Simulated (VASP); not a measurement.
# SnO2 (P4_2/mnm) in VASP: notebook

Runs on SnO2. Level: r2SCAN. Tasks: single point.

Program: VASP 6.6.1. These are calculated values, not measurements. Logs are shortened: lines on timing, memory, paths and dates and some standing lists are left out, and cuts for length are marked.

## (1) The cell of the first run

The structure is tetragonal, space group P4_2/mnm (No. 136). Conventional cell: a = 4.951 Å, b = 4.951 Å, c = 2.945 Å, α = 90.00°, β = 90.00°, γ = 90.00°. Within 2.7 Å of Sn (site symmetry mmm) lie 6 O at 2.00 to 2.14 Å. O (site symmetry m2m) has 3 Sn at 2.00 to 2.14 Å and 1 O at 2.72 Å within 2.8 Å.

## (2) Single point, r2SCAN (strain +0.040 along x and y, -0.080 along z)

Contents of POSCAR:

```
SnO2
1.0
    4.9506251348      0.0000000000      0.0000000000
    0.0000000000      4.9506251348      0.0000000000
    0.0000000000      0.0000000000      2.9445198908
Sn O
2 4
Direct
    0.0000000000      0.0000000000      0.0000000000
    0.5000000000      0.5000000000      0.5000000000
    0.3058934984      0.3058934984      0.0000000000
    0.1941065016      0.8058934984      0.5000000000
    0.6941065016      0.6941065016      0.0000000000
    0.8058934984      0.1941065016      0.5000000000
```

Contents of INCAR.step1:

```
SYSTEM = SnO2
PREC = Accurate ; ENCUT = 520
ISMEAR = 0 ; SIGMA = 0.05
LREAL = .FALSE. ; LASPH = .TRUE.
NELM = 60 ; NBANDS = 35
GGA = PE ; ALGO = Normal
EDIFF = 1E-4 ; LWAVE = .TRUE.
LCHARG = .FALSE.
```

Contents of INCAR.step2:

```
SYSTEM = SnO2
PREC = Accurate ; ENCUT = 520
EDIFF = 1E-6 ; ISMEAR = 0
SIGMA = 0.05 ; LREAL = .FALSE.
LASPH = .TRUE. ; NELM = 60
ALGO = Normal ; ISIF = 2
LWAVE = .FALSE. ; LCHARG = .TRUE.
METAGGA = R2SCAN ; LMIXTAU = .TRUE.
LELF = .TRUE. ; LVHAR = .TRUE.
NBANDS = 35 ; ISTART = 1
```

Contents of KPOINTS:

```
regular mesh
0
G
  6 6 8
  0 0 0
```

Potentials or basis: VASP PAW PBE potentials, release 64 (Sn_d, O).

On the command line:

```sh
$ cat potpaw_PBE.64/Sn_d/POTCAR potpaw_PBE.64/O/POTCAR > POTCAR
$ cp INCAR.step1 INCAR
$ mpirun -np 1 vasp_std > vasp.out
$ cp INCAR.step2 INCAR
$ mpirun -np 1 vasp_std > vasp.out
```

OUTCAR:

```text
SYSTEM = SnO2
   PREC = Accurate
   ENCUT = 520
   EDIFF = 1E-6
   ISMEAR = 0
   LREAL = .FALSE.
   LASPH = .TRUE.
   NELM = 60
   ISIF = 2
   METAGGA = R2SCAN
   ISTART = 1

 ion  position               nearest neighbor table
   1  0.000  0.000  0.000-   4 2.00   6 2.00   4 2.00   6 2.00   5 2.14   3 2.14
   2  0.500  0.500  0.500-   3 2.00   5 2.00   3 2.00   5 2.00   4 2.14   6 2.14
   3  0.306  0.306  0.000-   2 2.00   2 2.00   1 2.14
   4  0.194  0.806  0.500-   1 2.00   1 2.00   2 2.14
   5  0.694  0.694  0.000-   2 2.00   2 2.00   1 2.14
   6  0.806  0.194  0.500-   1 2.00   1 2.00   2 2.14

  LATTYP: Found a simple tetragonal cell.
 ALAT       =     4.9506251348
 C/A-ratio  =     0.5947773888

  Lattice vectors:

 A1 = (   4.9506251348,   0.0000000000,   0.0000000000)
 A2 = (   0.0000000000,   4.9506251348,   0.0000000000)
 A3 = (   0.0000000000,   0.0000000000,   2.9445198908)

Analysis of symmetry for initial positions (statically):
=====================================================================
 Subroutine PRICEL returns:
 Original cell was already a primitive cell.

 Routine SETGRP: Setting up the symmetry group for a
 simple tetragonal supercell.

 Subroutine GETGRP returns: Found 16 space group operations
 (whereof  8 operations were pure point group operations)
 out of a pool of 16 trial point group operations.

The static configuration has the point symmetry D_2h.
 The point group associated with its full space group is D_4h.

Analysis of symmetry for dynamics (positions and initial velocities):
=====================================================================
 Subroutine PRICEL returns:
 Original cell was already a primitive cell.

 Routine SETGRP: Setting up the symmetry group for a
 simple tetragonal supercell.

 Subroutine GETGRP returns: Found 16 space group operations
 (whereof  8 operations were pure point group operations)
 out of a pool of 16 trial point group operations.

The dynamic configuration has the point symmetry D_2h.
 The point group associated with its full space group is D_4h.

 Subroutine INISYM returns: Found 16 space group operations
 (whereof  8 operations are pure point group operations),
 and found     1 'primitive' translations

----------------------------------------------------------------------------------------

                                     Primitive cell

  volume of cell :      72.1663

  direct lattice vectors                    reciprocal lattice vectors
     4.950625135  0.000000000  0.000000000     0.201994692  0.000000000  0.000000000
     0.000000000  4.950625135  0.000000000     0.000000000  0.201994692  0.000000000
     0.000000000  0.000000000  2.944519891     0.000000000  0.000000000  0.339613939

  length of vectors
     4.950625135  4.950625135  2.944519891     0.201994692  0.201994692  0.339613939

  position of ions in fractional coordinates (direct lattice)
     0.000000000  0.000000000  0.000000000
     0.500000000  0.500000000  0.500000000
     0.305893498  0.305893498  0.000000000
     0.194106502  0.805893498  0.500000000
     0.694106502  0.694106502  0.000000000
     0.805893498  0.194106502  0.500000000

  ion indices of the primitive-cell ions
   primitive index   ion index
                 1           1
                 2           2
                 3           3
                 4           4
                 5           5
                 6           6

----------------------------------------------------------------------------------------

 KPOINTS: regular mesh

Automatic generation of k-mesh.
 Grid dimensions read from file:
 generate k-points for:    6    6    8

 Generating k-lattice:

  Cartesian coordinates                     Fractional coordinates (reciprocal lattice)
     0.033665782  0.000000000  0.000000000     0.166666667  0.000000000  0.000000000
     0.000000000  0.033665782  0.000000000     0.000000000  0.166666667  0.000000000
     0.000000000  0.000000000  0.042451742     0.000000000  0.000000000  0.125000000

  Length of vectors
     0.033665782  0.033665782  0.042451742

  Shift w.r.t. Gamma in fractional coordinates (k-lattice)
     0.000000000  0.000000000  0.000000000

 Subroutine IBZKPT returns following result:
 ===========================================

 Found     50 irreducible k-points:

 Following reciprocal coordinates:
            Coordinates               Weight
  0.000000  0.000000  0.000000      1.000000
  0.166667  0.000000  0.000000      4.000000
  0.333333  0.000000  0.000000      4.000000
  0.500000  0.000000  0.000000      2.000000
  0.166667  0.166667  0.000000      4.000000
  0.333333  0.166667  0.000000      8.000000
[... 16 lines left out ...]
  0.333333  0.000000  0.250000      8.000000
  0.500000  0.000000  0.250000      4.000000
 [... further k-points ...]
   k-points           NKPTS =     50   k-points in BZ     NKDIM =     50   number of bands    NBANDS=     35
   number of dos      NEDOS =    301   number of ions     NIONS =      6
   total plane-waves  NPLWV =  38400
   dimension x,y,z NGX =    40 NGY =   40 NGZ =   24
   dimension x,y,z NGXF=    80 NGYF=   80 NGZF=   48
   ions per type =               2   4
   NGX,Y,Z   is equivalent  to a cutoff of  13.43, 13.43, 13.55 a.u.
   NGXF,Y,Z  is equivalent  to a cutoff of  26.86, 26.86, 27.10 a.u.
 SYSTEM =  SnO2
   PREC   = accura    normal or accurate (medium, high low for compatibility)
   ISTART =      1    job   : 0-new  1-cont  2-samecut
   ICHARG =      0    charge: 1-file 2-atom 10-const
   ISPIN  =      1    spin polarized calculation?
   LNONCOLLINEAR =      F non collinear calculations
   LSORBIT =      F    spin-orbit coupling
   LASPH  =      T    aspherical Exc in radial PAW
   ENCUT  =  520.0 eV  38.22 Ry    6.18 a.u.   9.20  9.20  5.47*2*pi/ulx,y,z
   NELM   =     60;   NELMIN=  2; NELMDL=  0     # of ELM steps
   EDIFF  = 0.1E-05   stopping-criterion for ELM
   LREAL  =      F    real-space projection
   EDIFFG = 0.1E-04   stopping-criterion for IOM
   NSW    =      0    number of steps for IOM
   IBRION =     -1    ionic relax: 0-MD 1-quasi-New 2-CG
   NFREE  =      0    steps in history (QN), initial steepest desc. (CG)
   ISIF   =      2    stress and relaxation
   ISYM   =      2    0-nonsym 1-usesym 2-fastsym
   POTIM  = 0.5000    time-step for ionic-motion
   TEBEG  =    0.0;   TEEND  =   0.0 temperature during run
   PSTRESS=    0.0 pullay stress
   NELECT =      52.0000    total number of electrons
   NUPDOWN=      -1.0000    fix difference up-down
   EMIN   =  10.00;   EMAX   =-10.00  energy-range for DOS
   EFERMI =   0.00;   METHOD = LEGACY
   ISMEAR =     0;   SIGMA  =   0.05  broadening in eV -4-tet -1-fermi 0-gaus
   EFERMI_NEDOS =   21; number of points for ismear=-14 and -15
   IALGO  =     38    algorithm
   IMIX   =      4    mixing-type and parameters
     AMIX     =   0.40;   BMIX     =  1.00
     AMIX_MAG =   1.60;   BMIX_MAG =  1.00
  volume/ion in A,a.u.               =      12.03        81.17
  Fermi-wavevector in a.u.,A,eV,Ry     =   1.467679  2.773511 29.308061  2.154082
  Thomas-Fermi vector in A             =   2.583268
   LORBIT       =      0    0 simple, 1 ext, 2 COOP (PROOUT), +10 PAW based schemes
   METAGGA = R2SCAN    functional components
   LHFCALC =     F    Hartree Fock is set to
   AEXX    =    0.0000 exact exchange contribution
   IVDW    =     0    specifies the selected vdW correction
   LEPSILON=     F    determine dielectric tensor
   LRPA    =     F    only Hartree local field effects (RPA)
 non-spin polarized calculation
 Gauss-broadening in eV      SIGMA  =   0.05
  energy-cutoff  :      520.00
  volume of cell :       72.17
 maximum number of plane-waves:      1982
 NGX is ok and might be reduce to    40

 number of electron      51.9999997 magnetization

 Free energy of the ion-electron system (eV)
  ---------------------------------------------------
  ext. energy  EPLUGINS =         0.00000000
  ---------------------------------------------------
  free energy    TOTEN  =       -83.98293350 eV

  energy without entropy =      -83.98293350  energy(sigma->0) =      -83.98293350

 E-fermi :   5.7400     XC(G=0): -11.9450

 val. band max:        5.5107962825   @ k =   0.0000   0.0000   0.0000
 cond. band min:       7.7626289366   @ k =   0.0000   0.0000   0.0000
 fundamental gap:      2.2518326541
 Fermi energy:         5.7399979849

 k-point     1 :       0.0000    0.0000    0.0000
  band No.  band energies     occupation
      1     -16.3603      2.00000
      2     -15.7265      2.00000
      3     -14.9774      2.00000
      4     -14.9560      2.00000
      5     -14.9560      2.00000
      6     -14.7801      2.00000
[... 27 lines left out ...]
     34      18.7050      0.00000
     35      18.8595      0.00000

 k-point     2 :       0.1667    0.0000    0.0000
  band No.  band energies     occupation
      1     -16.3226      2.00000
      2     -15.7670      2.00000
      3     -14.9744      2.00000
      4     -14.9549      2.00000
      5     -14.9549      2.00000
      6     -14.8117      2.00000
[... 27 lines left out ...]
     34      18.7346      0.00000
     35      18.9999      0.00000

 k-point     3 :       0.3333    0.0000    0.0000
  band No.  band energies     occupation
      1     -16.2149      2.00000
      2     -15.8877      2.00000
      3     -14.9637      2.00000
      4     -14.9528      2.00000
      5     -14.9527      2.00000
      6     -14.8884      2.00000
[... 27 lines left out ...]
     34      18.6901      0.00000
     35      19.4772      0.00000

 k-point     4 :       0.5000    0.0000    0.0000
  band No.  band energies     occupation
      1     -16.0563      2.00000
      2     -16.0563      2.00000
      3     -14.9517      2.00000
      4     -14.9517      2.00000
      5     -14.9393      2.00000
      6     -14.9393      2.00000
[... 27 lines left out ...]
     34      18.4990      0.00000
     35      20.4358      0.00000

 k-point     5 :       0.1667    0.1667    0.0000
  band No.  band energies     occupation
      1     -16.2935      2.00000
      2     -15.8090      2.00000
      3     -14.9713      2.00000
      4     -14.9562      2.00000
      5     -14.9526      2.00000
      6     -14.8446      2.00000
[... 638 lines left out ...]
 k-point    22 :       0.1667    0.0000    0.2500
  band No.  band energies     occupation
      1     -15.9734      2.00000
      2     -15.8450      2.00000
      3     -15.7297      2.00000
      4     -15.1920      2.00000
      5     -14.8299      2.00000
      6     -14.8258      2.00000
[... 27 lines left out ...]
     34      18.2205      0.00000
     35      18.5338      0.00000

 k-point    23 :       0.3333    0.0000    0.2500
  band No.  band energies     occupation
      1     -15.9994      2.00000
      2     -15.9192      2.00000
      3     -15.5845      2.00000
      4     -15.2840      2.00000
      5     -14.8362      2.00000
      6     -14.8324      2.00000
[... 27 lines left out ...]
     34      18.3919      0.00000
     35      18.9217      0.00000

 k-point    24 :       0.5000    0.0000    0.2500
  band No.  band energies     occupation
      1     -15.9796      2.00000
      2     -15.9796      2.00000
      3     -15.4253      2.00000
      4     -15.4253      2.00000
      5     -14.8369      2.00000
      6     -14.8369      2.00000
[... 27 lines left out ...]
     34      18.4975      0.00000
     35      19.2830      0.00000

 [... further k-points ...]
[... 5 lines left out ...]
  --------------------------------------------------------------------------------------
  -------------------------------------------------------------------------------------
  Total       -0.9407123     -0.9407123     15.0054481      0.0000000      0.0000000      0.0000000
  in kB      -20.8849215    -20.8849215    333.1386145      0.0000000      0.0000000      0.0000000
  external PRESSURE =      97.1229238 kB  Pullay stress =       0.0000000 kB

 VOLUME and BASIS-vectors are now :
 -----------------------------------------------------------------------------
  energy-cutoff  :      520.00
  volume of cell :       72.17
      direct lattice vectors                 reciprocal lattice vectors
     4.950625135  0.000000000  0.000000000     0.201994692  0.000000000  0.000000000
     0.000000000  4.950625135  0.000000000     0.000000000  0.201994692  0.000000000
     0.000000000  0.000000000  2.944519891     0.000000000  0.000000000  0.339613939

 POSITION                                       TOTAL-FORCE (eV/Angst)
 -----------------------------------------------------------------------------------
      0.00000      0.00000      0.00000         0.000000      0.000000      0.000000
      2.47531      2.47531      1.47226         0.000000      0.000000      0.000000
      1.51436      1.51436      0.00000        -0.362019     -0.362019      0.000000
      0.96095      3.98968      1.47226         0.362019     -0.362019      0.000000
      3.43626      3.43626      0.00000         0.362019      0.362019     -0.000000
      3.98968      0.96095      1.47226        -0.362019      0.362019     -0.000000
 -----------------------------------------------------------------------------------
    total drift:                                0.000000     -0.000000     -0.000000

  FREE ENERGIE OF THE ION-ELECTRON SYSTEM (eV)
  ---------------------------------------------------
  free  energy   TOTEN  =       -83.9829335000 eV

  energy  without entropy=      -83.9829335000  energy(sigma->0) =      -83.98293350
```

Run time: 6.5 min. Hardware: 1 thread of Intel Xeon 6975P-C (Granite Rapids), shared host; peak memory 0.26 GiB.

Results:

| Quantity | Value |
| --- | --- |
| Free energy | -83.9829 eV |
| Pressure | 9.7 GPa |
| Largest force | 0.512 eV/Å |
| Band gap on the k mesh | 2.25 eV |

Forces on the atoms (eV/Å):
```
Sn   0.000  0.000  0.000
Sn   0.000  0.000  0.000
O   -0.362 -0.362  0.000
O    0.362 -0.362  0.000
O    0.362  0.362  0.000
O   -0.362  0.362  0.000
```

Caveat: the cell differs from its parent crystal (strain +0.040 along x and y, -0.080 along z); the stress differs along the axes, from -2 to 33 GPa; the PAW data sets were made with another functional, which shifts forces and pressure a little; spin-orbit coupling is left out, which moves the levels of the heavy elements.

[end of part 1 of 2]
